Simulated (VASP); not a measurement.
A run of VASP 6.6.1 is set up as follows.

The input INCAR:

```
PREC = Accurate
ENCUT = 600
EDIFF = 1E-6
ISMEAR = 0
SIGMA = 0.2
LREAL = F
LASPH = T
NELM = 120
ALGO = Normal
ISIF = 2
LWAVE = F
LCHARG = F
GGA = PE
NBANDS = 34
GGA_COMPAT = F
```

File KPOINTS:

```
Automatic mesh
0
Gamma
  4 4 3
```

POSCAR

```
Ti2RuC3
1.0
    4.1168716170      0.4553479304     -0.4070302435
   -0.3067678013      2.9753141106      0.2244768148
   -1.7125373695     -0.5691427687      5.2143206037
Ti Ru C
2 1 3
Direct
    0.1617844491      0.9159760580      0.6667755695
    0.8352018567      0.9158359131      0.0813990322
    0.4118831989      0.4160594876      0.3150957330
    0.0073615995      0.4159729364      0.8846875090
    0.9376877010      0.4157591912      0.3752035124
    0.6299861449      0.4155687637      0.7428418739
```

Potentials or basis: VASP PAW PBE potentials, release 64 (Ti_sv, Ru_pv, C).

Run with:

```console
$ cat potpaw_PBE.64/Ti_sv/POTCAR potpaw_PBE.64/Ru_pv/POTCAR potpaw_PBE.64/C/POTCAR > POTCAR
$ mpirun -np 1 vasp_std > vasp.out
```

Q: Estimate the band gap on the k mesh.

A: Zero (bands 25 and 26 overlap by 0.78 eV).

Q: Estimate the pressure.

A: 0.2 GPa.

Q: What does it give for the largest force?

A: 0.051 eV/Å.

Stress tensor (GPa, compression positive):
```
 0.28 -0.02  0.00
-0.02  0.20 -0.02
 0.00 -0.02  0.03
```

Caveat: the k points lie up to 0.52 Å⁻¹ apart, too coarse for converged energies and pressures of a metal.

The PBE single point behind this (6 atoms in its input) took 88 s of wall time on one MPI rank of Intel Xeon 8481C. The host was shared with other jobs.
